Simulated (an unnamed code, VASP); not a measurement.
# ZnSe in VASP and in the unnamed code

File POSCAR:

```
ZnSe
1.0
    0.0000000000      2.8338000000      2.8338000000
    2.8338000000      0.0000000000      2.8338000000
    2.8338000000      2.8338000000      0.0000000000
Se Zn
1 1
Direct
    0.7500000000      0.7500000000      0.7500000000
    0.0000000000      0.0000000000      0.0000000000
```

INCAR.step1

```
ALGO     = Normal         # electronic algorithm
EDIFF    = 1E-5           # SCF threshold, eV
ENCUT    = 600            # plane-wave cutoff, eV
GGA      = PE             # functional
ISMEAR   = -1             # smearing method
LASPH    = True           # aspherical terms in the spheres
LCHARG   = False          # write CHGCAR
LREAL    = False          # projectors in reciprocal space
LWAVE    = True           # write WAVECAR
NBANDS   = 16             # bands
NELM     = 100            # most SCF steps
PREC     = Accurate       # precision mode
SIGMA    = 0.05           # smearing width, eV
```

INCAR.step2

```
AEXX     = 0.25           # exact-exchange fraction
ALGO     = Normal         # electronic algorithm
EDIFF    = 1E-6           # SCF threshold, eV
EDIFFG   = -0.01          # ionic threshold
ENCUT    = 600            # plane-wave cutoff, eV
GGA      = PS             # functional
HFSCREEN = 0.207          # screening, 1/A
IBRION   = 2              # ionic algorithm
ISIF     = 3              # what is computed and relaxed
ISMEAR   = -1             # smearing method
ISTART   = 1            
LASPH    = True           # aspherical terms in the spheres
LCHARG   = False          # write CHGCAR
LHFCALC  = True           # exact exchange
LREAL    = False          # projectors in reciprocal space
LWAVE    = False          # write WAVECAR
NELM     = 100            # most SCF steps
NSW      = 60             # ionic steps
PREC     = Accurate       # precision mode
PRECFOCK = Normal       
SIGMA    = 0.05           # smearing width, eV
```

File KPOINTS:

```
k-points
0
Gamma
  4 4 4
```

The input input.yaml:

```yaml
crystal:
  lattice:
    - [0.0, 2.8338, 2.8338]
    - [2.8338, 0.0, 2.8338]
    - [2.8338, 2.8338, 0.0]
  atoms:
    - { symbol: Se, position: [0.75, 0.75, 0.75] }
    - { symbol: Zn, position: [0.0, 0.0, 0.0] }
hamiltonian:
  xc:
    exchange: hjs_pbesol
    correlation: pbesol
    exx: { coeff: 0.25, omega: 0.207 }
  pseudopotentials: { kind: paw }
kpoints:
  mp_grid: { grid: [4, 4, 4] }
scf:
  occupations: { method: fermi_dirac, width: 0.05 }
output:
  forces: true
  stress: true
relax:
  f_tol: 0.01
  max_steps: 40
  cell: { stress_tol: 0.05 }
```

Alike in both runs: task relaxation of cell and atoms; functional PBEsol-based screened hybrid with a share of 0.25 of exact exchange and HFSCREEN = 0.207; k mesh 4 × 4 × 4; occupations fermi-dirac, width 0.05 eV; no spin polarisation.

|  | VASP | unnamed code |
| --- | --- | --- |
| version | VASP 6.6.1 | unnamed code |
| potentials or method | VASP PAW PBE potentials, release 64 (Se, Zn) | unnamed-code PAW |
| plane-wave cutoff (eV) | 600 | 420 |
| valence electrons in the cell | 18 | 28 |

The unnamed code gave:

| Item | Value |
| --- | --- |
| gap on the k mesh at the Fermi level, each at its own relaxed structure (eV) | 2.36 |
| relaxed volume (Å³/atom) | 22.45 |
| relaxed length of the cell vector where the two differ most in proportion (Å) | 3.990 |

Task: Which values does VASP return?

Result: gap on the k mesh at the Fermi level, each at its own relaxed structure (eV): 2.35; relaxed volume (Å³/atom): 22.46; relaxed length of the cell vector where the two differ most in proportion (Å): 3.990.

VASP's potentials were made for PBE, not for PBEsol-based screened hybrid. VASP's potentials hold 18 valence electrons a cell and the unnamed code's 28, so a difference there can come from the potentials and not from the codes.

The k mesh is coarse, so the values compare programs but aren't converged. Noted on the unnamed code's run: the plane-wave basis is chosen anew once the cell has moved, so the energies of steps on either side of that aren't comparable.

Cost of the runs:

- unnamed code: 169 s of wall time on 2 threads of an Intel Xeon at 2.5 GHz (Skylake/Cascade Lake), started by `dft run input.yaml --threads 2 --pin off --max-ram 5632MiB --backend cpu --events-out ev --progress --plain --runs-dir out`.

Each run was timed once on a shared host, so it is rough. The unnamed code's time covers its whole relaxation, of 4 steps. The unnamed code was a development build.
